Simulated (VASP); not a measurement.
# Yb (Fm-3m) in VASP: single point with revPBE

Aim: the single point of Yb with revPBE.

All numbers are computed with VASP 6.6.1; they aren't measurements. Logs are shortened: lines on timing, memory, paths and dates and some standing lists are left out, and cuts for length are marked.

### Step 1. The cell of the first run

The structure is cubic, space group Fm-3m (No. 225). The conventional cell has a = 5.331 Å, b = 5.331 Å, c = 5.331 Å, α = 90.00°, β = 90.00°, γ = 90.00°. Yb (site symmetry m-3m) has 12 Yb at 3.77 Å within 5.0 Å.

### Step 2. Single point, revPBE, non-collinear spin, typed start, spin-orbit coupling

Input file INCAR:

```
SYSTEM = Yb
PREC     = Accurate       ! precision mode
ENCUT    = 690            ! plane-wave cutoff, eV
EDIFF    = 1E-6           ! SCF threshold, eV
ISMEAR   = -1             ! smearing method
SIGMA    = 0.05           ! smearing width, eV
LREAL    = .FALSE.        ! projectors in reciprocal space
LASPH    = .TRUE.         ! aspherical terms in the spheres
NELM     = 300            ! most SCF steps
ALGO     = All            ! electronic algorithm
ISIF     = 2              ! what is computed and relaxed
LWAVE    = .FALSE.        ! write WAVECAR
LCHARG   = .FALSE.        ! write CHGCAR
MAGMOM   = 0 0 1          ! initial moments
LORBIT   = 11             ! projections on sites
LSORBIT  = .TRUE.         ! spin-orbit coupling
GGA_COMPAT= .FALSE.      
LORBMOM  = .TRUE.       
LMAXMIX  = 6              ! l up to which the mixer works
GGA      = RE             ! functional
NBANDS   = 35             ! bands
ISEARCH  = 1            
KPAR     = 4
```

Input file KPOINTS:

```
Automatic mesh
0
G
  10 10 10
  0 0 0
```

Input file POSCAR:

```
Yb
1.0
    0.0000000000      2.6653592270      2.6653592270
    2.6653592270      0.0000000000      2.6653592270
    2.6653592270      2.6653592270      0.0000000000
Yb
1
Direct
    0.0000000000      0.0000000000      0.0000000000
```

Potentials or basis: VASP PAW PBE potentials, release 64 (Yb).

Launch:

```console
$ cat potpaw_PBE.64/Yb/POTCAR > POTCAR
$ mpirun -np 4 vasp_ncl > vasp.out
```

OUTCAR:

```text
SYSTEM = Yb
   PREC = Accurate
   ENCUT = 690
   EDIFF = 1E-6
   ISMEAR = -1
   LREAL = .FALSE.
   LASPH = .TRUE.
   NELM = 300
   ISIF = 2
   LORBIT = 11
   LSORBIT = .TRUE.
   GGA = RE

 ion  position               nearest neighbor table
   1  0.000  0.000  0.000-

  LATTYP: Found a face centered cubic cell.
 ALAT       =     5.3307184540

  Lattice vectors:

 A1 = (   0.0000000000,   2.6653592270,   2.6653592270)
 A2 = (   2.6653592270,   0.0000000000,   2.6653592270)
 A3 = (   2.6653592270,   2.6653592270,   0.0000000000)

Analysis of symmetry for initial positions (statically):
=====================================================================
 Subroutine PRICEL returns:
 Original cell was already a primitive cell.

 Routine SETGRP: Setting up the symmetry group for a
 face centered cubic supercell.

 Subroutine GETGRP returns: Found 48 space group operations
 (whereof 48 operations were pure point group operations)
 out of a pool of 48 trial point group operations.

The static configuration has the point symmetry O_h .

Analysis of symmetry for dynamics (positions and initial velocities):
=====================================================================
 Subroutine PRICEL returns:
 Original cell was already a primitive cell.

 Routine SETGRP: Setting up the symmetry group for a
 face centered cubic supercell.

 Subroutine GETGRP returns: Found 48 space group operations
 (whereof 48 operations were pure point group operations)
 out of a pool of 48 trial point group operations.

The dynamic configuration has the point symmetry O_h .

Analysis of structural, dynamic, and magnetic symmetry:
=====================================================================
 Subroutine PRICEL returns:
 Original cell was already a primitive cell.

 Routine SETGRP: Setting up the symmetry group for a
 face centered cubic supercell.

 Subroutine GETGRP returns: Found  8 space group operations
 (whereof  8 operations were pure point group operations)
 out of a pool of 48 trial point group operations.

The overall configuration has the point symmetry C_4h.

 Subroutine INISYM returns: Found  8 space group operations
 (whereof  8 operations are pure point group operations),
 and found     1 'primitive' translations

----------------------------------------------------------------------------------------

                                     Primitive cell

  volume of cell :      37.8702

  direct lattice vectors                    reciprocal lattice vectors
     0.000000000  2.665359227  2.665359227    -0.187591974  0.187591974  0.187591974
     2.665359227  0.000000000  2.665359227     0.187591974 -0.187591974  0.187591974
     2.665359227  2.665359227  0.000000000     0.187591974  0.187591974 -0.187591974

  length of vectors
     3.769387167  3.769387167  3.769387167     0.324918831  0.324918831  0.324918831

  position of ions in fractional coordinates (direct lattice)
     0.000000000  0.000000000  0.000000000

  ion indices of the primitive-cell ions
   primitive index   ion index
                 1           1

----------------------------------------------------------------------------------------

 KPOINTS: Automatic mesh

Automatic generation of k-mesh.
 Grid dimensions read from file:
 generate k-points for:   10   10   10

 Generating k-lattice:

  Cartesian coordinates                     Fractional coordinates (reciprocal lattice)
    -0.018759197  0.018759197  0.018759197     0.100000000  0.000000000  0.000000000
     0.018759197 -0.018759197  0.018759197     0.000000000  0.100000000  0.000000000
     0.018759197  0.018759197 -0.018759197     0.000000000  0.000000000  0.100000000

  Length of vectors
     0.032491883  0.032491883  0.032491883

  Shift w.r.t. Gamma in fractional coordinates (k-lattice)
[... 49 lines left out ...]
   LASPH  =      T    aspherical Exc in radial PAW
   ENCUT  =  690.0 eV  50.71 Ry    7.12 a.u.   8.07  8.07  8.07*2*pi/ulx,y,z
   NELM   =    300;   NELMIN=  2; NELMDL= -5     # of ELM steps
   EDIFF  = 0.1E-05   stopping-criterion for ELM
   LREAL  =      F    real-space projection
   EDIFFG = 0.1E-04   stopping-criterion for IOM
   NSW    =      0    number of steps for IOM
   IBRION =     -1    ionic relax: 0-MD 1-quasi-New 2-CG
   NFREE  =      0    steps in history (QN), initial steepest desc. (CG)
   ISIF   =      2    stress and relaxation
   ISYM   =      2    0-nonsym 1-usesym 2-fastsym
   POTIM  = 0.5000    time-step for ionic-motion
   TEBEG  =    0.0;   TEEND  =   0.0 temperature during run
   PSTRESS=    0.0 pullay stress
   NELECT =      24.0000    total number of electrons
   NUPDOWN=      -1.0000    fix difference up-down
   EMIN   =  10.00;   EMAX   =-10.00  energy-range for DOS
   EFERMI =   0.00;   METHOD = LEGACY
   ISMEAR =    -1;   SIGMA  =   0.05  broadening in eV -4-tet -1-fermi 0-gaus
   EFERMI_NEDOS =   21; number of points for ismear=-14 and -15
   IALGO  =     58    algorithm
   IMIX   =      4    mixing-type and parameters
     AMIX     =   0.40;   BMIX     =  1.00
     AMIX_MAG =   1.60;   BMIX_MAG =  1.00
  volume/ion in A,a.u.               =      37.87       255.56
  Fermi-wavevector in a.u.,A,eV,Ry     =   1.406197  2.657327 26.904024  1.977390
  Thomas-Fermi vector in A             =   2.528582
   LORBIT       =     11    0 simple, 1 ext, 2 COOP (PROOUT), +10 PAW based schemes
   GGA     = RE    functional components
   LHFCALC =     F    Hartree Fock is set to
   AEXX    =    0.0000 exact exchange contribution
   IVDW    =     0    specifies the selected vdW correction
   LEPSILON=     F    determine dielectric tensor
   LRPA    =     F    only Hartree local field effects (RPA)
  energy-cutoff  :      690.00
  volume of cell :       37.87
 maximum number of plane-waves:      3176
   NGX = 17   NGY = 17   NGZ = 17

 number of electron      23.9999999 magnetization       0.0000000      0.0000000      0.0002428

 number of electron      23.9999999 magnetization       0.0000000     -0.0000000      0.0003680

 number of electron      23.9999999 magnetization      -0.0000000     -0.0000000     -0.0007050

 number of electron      23.9999999 magnetization      -0.0000000      0.0000000     -0.0006682

 Free energy of the ion-electron system (eV)
  ---------------------------------------------------
  ext. energy  EPLUGINS =         0.00000000
  ---------------------------------------------------
  free energy    TOTEN  =        -4.25532477 eV

  energy without entropy =       -4.22737063  energy(sigma->0) =       -4.24134770

 E-fermi :   1.5604     XC(G=0):  -9.1287

 val. band max:        1.5272137787   @ k =   0.0000  -0.4000   0.3000
 cond. band min:       1.6203258175   @ k =   0.1000  -0.4000   0.3000
 fundamental gap:      0.0931120388
 Fermi energy:         1.5603959435

 k-point     1 :       0.0000    0.0000    0.0000
  band No.  band energies     occupation
      1     -50.5581      1.00000
      2     -50.5579      1.00000
      3     -26.6690      1.00000
      4     -26.6689      1.00000
      5     -20.9356      1.00000
      6     -20.9355      1.00000
[... 901 lines left out ...]
     34       7.4137      0.00000
     35       9.5584      0.00000

 [... further k-points ...]
[... 5 lines left out ...]
  --------------------------------------------------------------------------------------
  -------------------------------------------------------------------------------------
  Total       -0.1171179     -0.1171179     -0.1202072     -0.0000006      0.0000000      0.0000000
  in kB       -4.9549184     -4.9549184     -5.0856200     -0.0000250      0.0000000      0.0000000
  external PRESSURE =      -4.9984856 kB  Pullay stress =       0.0000000 kB

 VOLUME and BASIS-vectors are now :
 -----------------------------------------------------------------------------
  energy-cutoff  :      690.00
  volume of cell :       37.87
      direct lattice vectors                 reciprocal lattice vectors
     0.000000000  2.665359227  2.665359227    -0.187591974  0.187591974  0.187591974
     2.665359227  0.000000000  2.665359227     0.187591974 -0.187591974  0.187591974
     2.665359227  2.665359227  0.000000000     0.187591974  0.187591974 -0.187591974

 POSITION                                       TOTAL-FORCE (eV/Angst)
 -----------------------------------------------------------------------------------
      0.00000      0.00000      0.00000        -0.000000     -0.000000      0.000000
 -----------------------------------------------------------------------------------
    total drift:                                0.000000      0.000000      0.000000

  FREE ENERGIE OF THE ION-ELECTRON SYSTEM (eV)
  ---------------------------------------------------
  free  energy   TOTEN  =        -4.2553247680 eV

  energy  without entropy=       -4.2273883505  energy(sigma->0) =       -4.24135656

 orbital moment (x)

 # of ion     p       d       f       tot
 ------------------------------------------------
  1         0.000  -0.000   0.000   0.000
 ------------------------------------------------
            0.000  -0.000   0.000   0.000

 orbital moment (y)

 # of ion     p       d       f       tot
 ------------------------------------------------
  1         0.000  -0.000  -0.000  -0.000
 ------------------------------------------------
            0.000  -0.000  -0.000  -0.000

 orbital moment (z)

 # of ion     p       d       f       tot
 ------------------------------------------------
  1        -0.000  -0.000  -0.001  -0.001
 ------------------------------------------------
           -0.000  -0.000  -0.001  -0.001

 Spin-Orbit-Coupling matrix elements

 Ion:    1  E_soc:     -1.7852749
 l=   1
     0.0000000    -0.2571598    -0.2571584
    -0.2571598     0.0000000    -0.2571598
    -0.2571584    -0.2571598     0.0000000
 l=   2
     0.0000000    -0.0000909     0.0000000    -0.0000909    -0.0006853
    -0.0000909     0.0000000    -0.0005140    -0.0000909    -0.0001713
     0.0000000    -0.0005140     0.0000000    -0.0005140     0.0000000
    -0.0000909    -0.0000909    -0.0005140     0.0000000    -0.0001713
    -0.0006853    -0.0001713     0.0000000    -0.0001713     0.0000000
 l=   3
     0.0000000    -0.0049760     0.0000000     0.0000000     0.0000000    -0.0041248    -0.0241644
    -0.0049760     0.0000000    -0.0082912     0.0000000    -0.0082912    -0.0132663    -0.0049760
     0.0000000    -0.0082912     0.0000000    -0.0170383    -0.0021875    -0.0051761     0.0000000
     0.0000000     0.0000000    -0.0170383     0.0000000    -0.0170383     0.0000000     0.0000000
     0.0000000    -0.0082912    -0.0021875    -0.0170383     0.0000000    -0.0051761     0.0000000
    -0.0041248    -0.0132663    -0.0051761     0.0000000    -0.0051761     0.0000000    -0.0041248
    -0.0241644    -0.0049760     0.0000000     0.0000000     0.0000000    -0.0041248     0.0000000

 total charge

# of ion       s       p       d       f       tot
--------------------------------------------------
    1        2.218   6.148   0.266  13.577  22.208

 magnetization (x)

# of ion       s       p       d       f       tot
--------------------------------------------------
    1        0.000   0.000   0.000   0.000   0.000

 magnetization (y)

# of ion       s       p       d       f       tot
--------------------------------------------------
    1        0.000   0.000   0.000   0.000   0.000

 magnetization (z)

# of ion       s       p       d       f       tot
--------------------------------------------------
    1        0.000  -0.000  -0.000  -0.000  -0.000
```

Wall time 9.5 min (4 MPI ranks of Intel Xeon Platinum 8559C (Emerald Rapids), shared host); peak memory 1.1 GiB.

What came out:

| Property | Result |
| --- | --- |
| Free energy | -4.2553 eV |
| Pressure | -0.5 GPa |
| Net moment | 0.00 μB per cell |
| Valence electrons inside the program's atomic spheres | Yb 22.21 |

Moments on the atoms (μB; x, y, z):
```
Yb  0.00 0.00 0.00
```

Caveat: the PAW data sets were made with another functional, which shifts forces and pressure a little. The state reached can hang on the start; a lower one may exist.
